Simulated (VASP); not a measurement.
# Cu2O (Pn-3m) in VASP: a series of runs, part 2 of 2

VASP 6.6.1. Earlier steps stand in the parts before.

## (3) Single point, PBE (12.04 Å³/atom)

This run uses another cell than the first one, of 12.04 Å³/atom.

Input file INCAR:

```
SYSTEM = Cu2O
  PREC = Accurate
  ENCUT = 600
  EDIFF = 1E-6
  ISMEAR = 0
  SIGMA = 0.02
  LREAL = .False.
  LASPH = .True.
  NELM = 120
  ALGO = Normal
  ISIF = 2
  LWAVE = .False.
  LCHARG = .False.
  GGA = PE
  NBANDS = 37
  GGA_COMPAT = .False.
```

Input file KPOINTS:

```
regular mesh
0
Gamma
  8 8 8
  0 0 0
```

Input file POSCAR:

```
Cu2O
1.0
    4.1652195544      0.0000000000      0.0000000000
    0.0000000000      4.1652195544      0.0000000000
    0.0000000000      0.0000000000      4.1652195544
Cu O
4 2
Direct
    0.2500000000      0.2500000000      0.2500000000
    0.2500000000      0.7500000000      0.7500000000
    0.7500000000      0.7500000000      0.2500000000
    0.7500000000      0.2500000000      0.7500000000
    0.0000000000      0.0000000000      0.0000000000
    0.5000000000      0.5000000000      0.5000000000
```

Potentials or basis: VASP PAW PBE potentials, release 64 (Cu, O).

On the command line:

```sh
> cat potpaw_PBE.64/Cu/POTCAR potpaw_PBE.64/O/POTCAR > POTCAR
> mpirun -np 1 vasp_std > vasp.out
```

OUTCAR:

```text
SYSTEM = Cu2O
   PREC = Accurate
   ENCUT = 600
   EDIFF = 1E-6
   ISMEAR = 0
   LREAL = .False.
   LASPH = .True.
   NELM = 120
   ISIF = 2
   GGA = PE

 ion  position               nearest neighbor table
   1  0.250  0.250  0.250-   5 1.80   6 1.80
   2  0.250  0.750  0.750-   5 1.80   6 1.80
   3  0.750  0.750  0.250-   5 1.80   6 1.80
   4  0.750  0.250  0.750-   5 1.80   6 1.80
   5  0.000  0.000  0.000-   1 1.80   2 1.80   3 1.80   4 1.80
   6  0.500  0.500  0.500-   1 1.80   2 1.80   3 1.80   4 1.80

  LATTYP: Found a simple cubic cell.
 ALAT       =     4.1652195544

  Lattice vectors:

 A1 = (   4.1652195544,   0.0000000000,   0.0000000000)
 A2 = (   0.0000000000,   4.1652195544,   0.0000000000)
 A3 = (   0.0000000000,   0.0000000000,   4.1652195544)

Analysis of symmetry for initial positions (statically):
=====================================================================
 Subroutine PRICEL returns:
 Original cell was already a primitive cell.

 Routine SETGRP: Setting up the symmetry group for a
 simple cubic supercell.

 Subroutine GETGRP returns: Found 48 space group operations
 (whereof 24 operations were pure point group operations)
 out of a pool of 48 trial point group operations.

The static configuration has the point symmetry T_d .
 The point group associated with its full space group is O_h .

Analysis of symmetry for dynamics (positions and initial velocities):
=====================================================================
 Subroutine PRICEL returns:
 Original cell was already a primitive cell.

 Routine SETGRP: Setting up the symmetry group for a
 simple cubic supercell.

 Subroutine GETGRP returns: Found 48 space group operations
 (whereof 24 operations were pure point group operations)
 out of a pool of 48 trial point group operations.

The dynamic configuration has the point symmetry T_d .
 The point group associated with its full space group is O_h .

 Subroutine INISYM returns: Found 48 space group operations
 (whereof 24 operations are pure point group operations),
 and found     1 'primitive' translations

----------------------------------------------------------------------------------------

                                     Primitive cell

  volume of cell :      72.2626

  direct lattice vectors                    reciprocal lattice vectors
     4.165219554  0.000000000  0.000000000     0.240083383  0.000000000  0.000000000
     0.000000000  4.165219554  0.000000000     0.000000000  0.240083383  0.000000000
     0.000000000  0.000000000  4.165219554     0.000000000  0.000000000  0.240083383

  length of vectors
     4.165219554  4.165219554  4.165219554     0.240083383  0.240083383  0.240083383

  position of ions in fractional coordinates (direct lattice)
     0.250000000  0.250000000  0.250000000
     0.250000000  0.750000000  0.750000000
     0.750000000  0.750000000  0.250000000
     0.750000000  0.250000000  0.750000000
     0.000000000  0.000000000  0.000000000
     0.500000000  0.500000000  0.500000000

  ion indices of the primitive-cell ions
   primitive index   ion index
                 1           1
                 2           2
                 3           3
                 4           4
                 5           5
                 6           6

[... 31 lines left out ...]
  0.375000  0.000000  0.000000      6.000000
  0.500000  0.000000  0.000000      3.000000
  0.125000  0.125000  0.000000     12.000000
[... 16 lines left out ...]
  0.375000  0.375000  0.125000     24.000000
  0.500000  0.375000  0.125000     24.000000
 [... further k-points ...]
   k-points           NKPTS =     35   k-points in BZ     NKDIM =     35   number of bands    NBANDS=     37
   number of dos      NEDOS =    301   number of ions     NIONS =      6
   total plane-waves  NPLWV =  46656
   dimension x,y,z NGX =    36 NGY =   36 NGZ =   36
   dimension x,y,z NGXF=    72 NGYF=   72 NGZF=   72
   ions per type =               4   2
   NGX,Y,Z   is equivalent  to a cutoff of  14.37, 14.37, 14.37 a.u.
   NGXF,Y,Z  is equivalent  to a cutoff of  28.74, 28.74, 28.74 a.u.
 SYSTEM =  Cu2O
   PREC   = accura    normal or accurate (medium, high low for compatibility)
   ISTART =      0    job   : 0-new  1-cont  2-samecut
   ICHARG =      2    charge: 1-file 2-atom 10-const
   ISPIN  =      1    spin polarized calculation?
   LNONCOLLINEAR =      F non collinear calculations
   LSORBIT =      F    spin-orbit coupling
   LASPH  =      T    aspherical Exc in radial PAW
   ENCUT  =  600.0 eV  44.10 Ry    6.64 a.u.   8.32  8.32  8.32*2*pi/ulx,y,z
   NELM   =    120;   NELMIN=  2; NELMDL= -5     # of ELM steps
   EDIFF  = 0.1E-05   stopping-criterion for ELM
   LREAL  =      F    real-space projection
   EDIFFG = 0.1E-04   stopping-criterion for IOM
   NSW    =      0    number of steps for IOM
   IBRION =     -1    ionic relax: 0-MD 1-quasi-New 2-CG
   NFREE  =      0    steps in history (QN), initial steepest desc. (CG)
   ISIF   =      2    stress and relaxation
   ISYM   =      2    0-nonsym 1-usesym 2-fastsym
   POTIM  = 0.5000    time-step for ionic-motion
   TEBEG  =    0.0;   TEEND  =   0.0 temperature during run
   PSTRESS=    0.0 pullay stress
   NELECT =      56.0000    total number of electrons
   NUPDOWN=      -1.0000    fix difference up-down
   EMIN   =  10.00;   EMAX   =-10.00  energy-range for DOS
   EFERMI =   0.00;   METHOD = LEGACY
   ISMEAR =     0;   SIGMA  =   0.02  broadening in eV -4-tet -1-fermi 0-gaus
   EFERMI_NEDOS =   21; number of points for ismear=-14 and -15
   IALGO  =     38    algorithm
   IMIX   =      4    mixing-type and parameters
     AMIX     =   0.40;   BMIX     =  1.00
     AMIX_MAG =   1.60;   BMIX_MAG =  1.00
  volume/ion in A,a.u.               =      12.04        81.28
  Fermi-wavevector in a.u.,A,eV,Ry     =   1.503718  2.841614 30.765038  2.261167
  Thomas-Fermi vector in A             =   2.614791
   LORBIT       =      0    0 simple, 1 ext, 2 COOP (PROOUT), +10 PAW based schemes
   GGA     = PE    functional components
   LHFCALC =     F    Hartree Fock is set to
   AEXX    =    0.0000 exact exchange contribution
   IVDW    =     0    specifies the selected vdW correction
   LEPSILON=     F    determine dielectric tensor
   LRPA    =     F    only Hartree local field effects (RPA)
 non-spin polarized calculation
 Gauss-broadening in eV      SIGMA  =   0.02
  energy-cutoff  :      600.00
  volume of cell :       72.26
 maximum number of plane-waves:      2469
 NGX is ok and might be reduce to    36
   NGX = 17   NGY = 17   NGZ = 17

 number of electron      56.0000069 magnetization

 Free energy of the ion-electron system (eV)
  ---------------------------------------------------
  ext. energy  EPLUGINS =         0.00000000
  ---------------------------------------------------
  free energy    TOTEN  =       -26.97760808 eV

  energy without entropy =      -26.97760808  energy(sigma->0) =      -26.97760808

 E-fermi :   5.7336     XC(G=0): -11.4154

 val. band max:        5.5626020893   @ k =   0.0000   0.0000   0.0000
 cond. band min:       6.2645058067   @ k =   0.0000   0.0000   0.0000
 fundamental gap:      0.7019037175
 Fermi energy:         5.7336171731

 k-point     1 :       0.0000    0.0000    0.0000
  band No.  band energies     occupation
      1     -15.1830      2.00000
      2     -14.3045      2.00000
      3      -2.2904      2.00000
      4      -2.2904      2.00000
      5      -2.2904      2.00000
      6       0.2536      2.00000
[... 949 lines left out ...]
     36      15.1235      0.00000
     37      16.4372      0.00000

 [... further k-points ...]

------------------------ aborting loop because EDIFF is reached ----------------------------------------

  FORCE on cell =-STRESS in cart. coord.  units (eV):
  Direction    XX          YY          ZZ          XY          YZ          ZX
  --------------------------------------------------------------------------------------
  -------------------------------------------------------------------------------------
  Total        6.4198244      6.4198244      6.4198244      0.0000000     -0.0000000      0.0000000
  in kB      142.3377295    142.3377295    142.3377295      0.0000000     -0.0000000      0.0000000
  external PRESSURE =     142.3377295 kB  Pullay stress =       0.0000000 kB

 VOLUME and BASIS-vectors are now :
 -----------------------------------------------------------------------------
  energy-cutoff  :      600.00
  volume of cell :       72.26
      direct lattice vectors                 reciprocal lattice vectors
     4.165219554  0.000000000  0.000000000     0.240083383  0.000000000  0.000000000
     0.000000000  4.165219554  0.000000000     0.000000000  0.240083383  0.000000000
     0.000000000  0.000000000  4.165219554     0.000000000  0.000000000  0.240083383

 POSITION                                       TOTAL-FORCE (eV/Angst)
 -----------------------------------------------------------------------------------
      1.04130      1.04130      1.04130        -0.000000      0.000000     -0.000000
      1.04130      3.12391      3.12391        -0.000000      0.000000      0.000000
      3.12391      3.12391      1.04130         0.000000     -0.000000     -0.000000
      3.12391      1.04130      3.12391         0.000000     -0.000000      0.000000
      0.00000      0.00000      0.00000         0.000000      0.000000     -0.000000
      2.08261      2.08261      2.08261         0.000000      0.000000     -0.000000
 -----------------------------------------------------------------------------------
    total drift:                                0.000000      0.000000      0.000000

  FREE ENERGIE OF THE ION-ELECTRON SYSTEM (eV)
  ---------------------------------------------------
  free  energy   TOTEN  =       -26.9776080775 eV

  energy  without entropy=      -26.9776080775  energy(sigma->0) =      -26.97760808
```

Run time: 2.7 min. Hardware: 1 thread of Intel Xeon 8259CL, shared host; peak memory 0.25 GiB.

Results:

* Free energy: -26.9776 eV
* Pressure: 14.2 GPa
* Band gap on the k mesh: 0.70 eV

Caveat: the cell stands under pressure; semilocal functionals underestimate gaps, and a narrow one can read as zero. A k mesh can miss the band edges.

## (4) Single point, PBE (12.44 Å³/atom)

This run uses another cell than the first one, of 12.44 Å³/atom.

Input file INCAR:

```
ALGO = Normal
EDIFF = 1E-6
ENCUT = 600
GGA = PE
GGA_COMPAT = False
ISIF = 2
ISMEAR = 0
LASPH = True
LCHARG = False
LREAL = False
LWAVE = False
NBANDS = 37
NELM = 120
PREC = Accurate
SIGMA = 0.02
```

Input file KPOINTS:

```
k-points
0
Gamma
  8 8 8
```

POSCAR: that of step 3 with these lines changed.

```diff
@@ -2,5 +2,5 @@
 1.0
-    4.1652195544      0.0000000000      0.0000000000
-    0.0000000000      4.1652195544      0.0000000000
-    0.0000000000      0.0000000000      4.1652195544
+    4.2104972273      0.0000000000      0.0000000000
+    0.0000000000      4.2104972273      0.0000000000
+    0.0000000000      0.0000000000      4.2104972273
 Cu O
```

On the command line:

```sh
> cat potpaw_PBE.64/Cu/POTCAR potpaw_PBE.64/O/POTCAR > POTCAR
> mpirun -np 1 vasp_std > vasp.out
```

Wall time 2.7 min (1 thread of Intel Xeon 8259CL, shared host); peak memory 0.25 GiB.

Results (log left out):

```yaml
Free_energy: -27.1508 eV
Pressure: 9.0 GPa
Band_gap_on_the_k_mesh: 0.62 eV
```

Levels at points of the mesh, in eV from the valence-band top:
```
           k point  band 25  band 26  band 27  band 28  band 29  band 30  band 31  band 32
(0.00, 0.00, 0.00)    -1.66     0.00     0.00     0.00     0.62     1.13     1.13     8.16
(0.50, 0.00, 0.00)    -1.26    -1.26    -0.42    -0.42     2.35     2.35     4.23     4.23
(0.50, 0.50, 0.00)    -1.28    -1.28    -0.69    -0.69     1.94     1.94     3.93     3.93
(0.50, 0.50, 0.50)    -1.02    -0.60    -0.60    -0.60     2.41     2.41     2.41     5.02
```

Caveat: the cell stands under pressure; semilocal functionals underestimate gaps, and a narrow one can read as zero. A k mesh can miss the band edges.

## (5) Single point, PBE (12.84 Å³/atom)

This run uses another cell than the first one, of 12.84 Å³/atom.

Input file INCAR:

```
SYSTEM = Cu2O
PREC = Accurate
ENCUT = 600
EDIFF = 1E-6
ISMEAR = 0
SIGMA = 0.02
LREAL = .FALSE.
LASPH = .TRUE.
NELM = 120
ALGO = Normal
ISIF = 2
LWAVE = .FALSE.
LCHARG = .FALSE.
GGA = PE
NBANDS = 37
GGA_COMPAT = .FALSE.
```

Input file KPOINTS:

```
regular mesh
0
G
  8 8 8
  0 0 0
```

POSCAR: that of step 4 with these lines changed.

```diff
@@ -2,5 +2,5 @@
 1.0
-    4.2104972273      0.0000000000      0.0000000000
-    0.0000000000      4.2104972273      0.0000000000
-    0.0000000000      0.0000000000      4.2104972273
+    4.2548215079      0.0000000000      0.0000000000
+    0.0000000000      4.2548215079      0.0000000000
+    0.0000000000      0.0000000000      4.2548215079
 Cu O
```

On the command line:

```sh
> cat potpaw_PBE.64/Cu/POTCAR potpaw_PBE.64/O/POTCAR > POTCAR
> mpirun -np 1 vasp_std > vasp.out
```

Wall time 2.8 min (1 thread of Intel Xeon 8259CL, shared host); peak memory 0.26 GiB.

It converged, with:

```yaml
Free_energy: -27.2518 eV
Pressure: 4.5 GPa
Band_gap_on_the_k_mesh: 0.55 eV
```

Levels at points of the mesh, in eV from the valence-band top:
```
           k point  band 26  band 27  band 28  band 29  band 30  band 31
(0.00, 0.00, 0.00)     0.00     0.00     0.00     0.55     1.24     1.24
(0.50, 0.00, 0.00)    -1.20    -0.40    -0.40     2.28     2.28     4.24
(0.50, 0.50, 0.00)    -1.22    -0.66    -0.66     1.93     1.93     3.87
(0.50, 0.50, 0.50)    -0.57    -0.57    -0.57     2.46     2.46     2.46
```

Caveat: the cell stands under pressure; semilocal functionals underestimate gaps, and a narrow one can read as zero.

## (6) Summary

```csv
cell,gap on the mesh (eV),pressure (GPa)
"a = 4.119 Å, 6 atoms",0.79,20.5
"a = 4.165 Å, 6 atoms",0.70,14.2
"a = 4.210 Å, 6 atoms",0.62,9.0
"a = 4.255 Å, 6 atoms",0.55,4.5
```

Alike in all rows: task single point; level PBE; potentials or basis VASP PAW PBE potentials, release 64 (Cu, O); no spin polarisation; k mesh 8 × 8 × 8; cutoff (eV) 600; smearing gaussian 0.02 eV.

Caveats: the cell stands under pressure; semilocal functionals underestimate gaps, and a narrow one can read as zero.

Total energies depend on the potentials used, so only differences within one code and one set of settings carry meaning.
